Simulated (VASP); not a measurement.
AlN:

```
CELL_PARAMETERS angstrom
3.11300 0.00000 0.00000
-1.55650 2.69594 0.00000
0.00000 0.00000 4.98100
ATOMIC_POSITIONS crystal
Al 0.33333 0.66667 0.00000
Al 0.66667 0.33333 0.50000
N 0.33333 0.66667 0.38000
N 0.66667 0.33333 0.88000
```

Program: VASP 6.6.1. Alike in all runs: task single point; potentials or basis VASP PAW PBE potentials, release 64 (Al, N); no spin polarisation; cell as given; k mesh 12 × 12 × 4; smearing gaussian 0.01 eV.

Q: Order these runs on this cell by their band gap on the k mesh, lowest first.
A. level r2SCAN; cutoff (eV) 660
B. level RPBE; cutoff (eV) 600
C. level BLYP; cutoff (eV) 600

A: B (4.27 eV), C (4.50 eV), A (4.90 eV).

A k mesh can miss the band edges.

Cost: 3 timed runs behind this (inputs of 4 atoms) took 79 s to 5.1 min of wall time each, on one MPI rank of Intel Xeon 8259CL. The hosts were shared, so the times are rough.
